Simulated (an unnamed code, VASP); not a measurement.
**SbS5: VASP beside the unnamed code**

The input INCAR:

```
SYSTEM = SbS5
PREC     = Accurate       ! precision mode
ENCUT    = 600            ! plane-wave cutoff, eV
EDIFF    = 1E-7           ! SCF threshold, eV
ISMEAR   = 0              ! smearing method
SIGMA    = 0.1            ! smearing width, eV
LREAL    = .FALSE.        ! projectors in reciprocal space
LASPH    = .TRUE.         ! aspherical terms in the spheres
NELM     = 80             ! most SCF steps
ALGO     = Normal         ! electronic algorithm
ISIF     = 3              ! what is computed and relaxed
LWAVE    = .FALSE.        ! write WAVECAR
LCHARG   = .FALSE.        ! write CHGCAR
GGA      = PE             ! functional
IBRION   = 2              ! ionic algorithm
NSW      = 90             ! ionic steps
EDIFFG   = -0.04          ! ionic threshold
```

KPOINTS

```
regular mesh
0
G
  3 3 3
  0 0 0
```

The input POSCAR:

```
SbS5
1.0
    3.0120371100      1.7390004400      5.6722914900
   -3.0120371100      1.7390004400      5.6722914900
    0.0000000000     -3.4780008800      5.6722914900
Sb S
1 5
Direct
    0.5000000000      0.5000000000      0.5000000000
    0.6659068300      0.3340931700      0.0000000000
    0.1671338100      0.1671338100      0.1671338100
    0.0000000000      0.6659068300      0.3340931700
    0.3340931700      0.0000000000      0.6659068300
    0.8328661900      0.8328661900      0.8328661900
```

Input for the unnamed code:

```yaml
crystal:
  lattice:
    - [3.01203711, 1.73900044, 5.67229149]
    - [-3.01203711, 1.73900044, 5.67229149]
    - [0.0, -3.47800088, 5.67229149]
  atoms:
    - { symbol: Sb, position: [0.5, 0.5, 0.5] }
    - { symbol: S, position: [0.66590683, 0.33409317, 0.0] }
    - { symbol: S, position: [0.16713381, 0.16713381, 0.16713381] }
    - { symbol: S, position: [0.0, 0.66590683, 0.33409317] }
    - { symbol: S, position: [0.33409317, 0.0, 0.66590683] }
    - { symbol: S, position: [0.83286619, 0.83286619, 0.83286619] }
basis:
  ecutwfc: 420
kpoints:
  mp_grid: { grid: [3, 3, 3] }
hamiltonian:
  xc: pbe
scf:
  occupations: { method: gaussian, width: 0.1 }
  lower_state_search: "off"
output:
  forces: true
  stress: true
  eigenvalues: true
relax:
  adjacent_minimum: "off"
  f_tol: 0.04
  max_steps: 70
  cell: { stress_tol: 0.4 }
```

Change from the starting cell: species swapped into the Mg5Sn type (R32, No. 155).

Alike in both runs: task relaxation of cell and atoms; functional PBE; k mesh 3 × 3 × 3; occupations gaussian, width 0.1 eV; no spin polarisation.

```csv
,VASP,unnamed code
version,VASP 6.6.1,unnamed code
potentials or method,"VASP PAW PBE potentials, release 64 (Sb, S), cutoff 600 eV","scalar-relativistic, plane waves, PAW"
valence electrons in the cell,35,45
```

The unnamed code gave:

* gap on the k mesh at the Fermi level, each at its own relaxed structure (eV): none
* relaxed volume (Å³/atom): 24.39
* relaxed length of the cell vector where the two differ most in proportion (Å): 5.346

Task: Which values does VASP return?

Result: gap on the k mesh at the Fermi level, each at its own relaxed structure (eV): none; relaxed volume (Å³/atom): 24.47; relaxed length of the cell vector where the two differ most in proportion (Å): 5.351.

A gap of «none» marks a metal or a gap that the smearing closes. VASP's potentials hold 35 valence electrons a cell and the unnamed code's 45, so a difference there can come from the potentials and not from the codes.

The k mesh is coarse, so the values compare programs but aren't converged. Neither program's run includes spin-orbit coupling. Noted on VASP's run: the volume moved by over 15 %.

Time and hardware:

- unnamed code: 140 s of wall time on 1 thread of an AMD EPYC (Zen 3), started by `dft run input.yaml --threads 1 --pin off --max-ram 2560MiB --backend cpu --events-out ev --progress --plain --runs-dir out`.

Each run was timed once on a host shared with other jobs, which can slow it. The unnamed code's time covers its whole relaxation, of 16 steps. The unnamed code was a development build.
